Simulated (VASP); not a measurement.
Set up this calculation in VASP 6.6.1, as the native input.

* Task: single point
* Functional: PBEsol
* Potentials or basis: VASP PAW PBE potentials, release 64 (Ti_sv, Co)
* Cutoff: 520 eV
* k mesh: 14 × 14 × 14
* Occupations: gaussian, width 0.15 eV
* Spin: no spin polarisation
* Dipole correction: no
* Further INCAR settings: ALGO = Fast; EDIFF = 1e-06; NBANDS = 39

The structure of TiCo2 lies in POSCAR:

```
TiCo2
1.0
    0.0000000000      3.0831335701      3.6997602841
    3.0831335701      0.0000000000      3.6997602841
    3.0831335701      3.0831335701      0.0000000000
Ti Co
2 4
Direct
    0.5000000000      0.5000000000      0.5000000000
    0.7500000000      0.7500000000      0.7500000000
    0.1250000000      0.1250000000      0.1250000000
    0.6250000000      0.1250000000      0.1250000000
    0.1250000000      0.1250000000      0.6250000000
    0.1250000000      0.6250000000      0.1250000000
```

This cell differs from its parent crystal: ratio of the length along z to the lengths across it x 1.2, volume and fractional coordinates fixed.

One way to write it, as run:

INCAR

```
SYSTEM = TiCo2
PREC = Accurate
ENCUT = 520
EDIFF = 1E-6
ISMEAR = 0
SIGMA = 0.15
LREAL = .False.
LASPH = .True.
NELM = 80
ALGO = Fast
ISIF = 2
LWAVE = .False.
LCHARG = .False.
GGA = PS
NBANDS = 39
```

KPOINTS

```
Automatic mesh
0
Gamma
  14 14 14
  0 0 0
```

Potentials or basis: VASP PAW PBE potentials, release 64 (Ti_sv, Co).

Command:

```console
$ cat potpaw_PBE.64/Ti_sv/POTCAR potpaw_PBE.64/Co/POTCAR > POTCAR
$ mpirun -np 1 vasp_std > vasp.out
```

It gave:

| Quantity | Value |
| --- | --- |
| Pressure | 3.6 GPa |
| Band gap on the k mesh | zero (bands 30 and 31 overlap by 0.37 eV) |

Caveat: the stress differs along the axes, from -17 to 14 GPa; the PAW data sets were made with another functional, which shifts forces and pressure a little; the run has no spin polarisation.

It took 25 min on 1 thread of AMD EPYC 7R13 Processor (Zen 3), with other jobs on the host, peak memory 0.58 GiB.
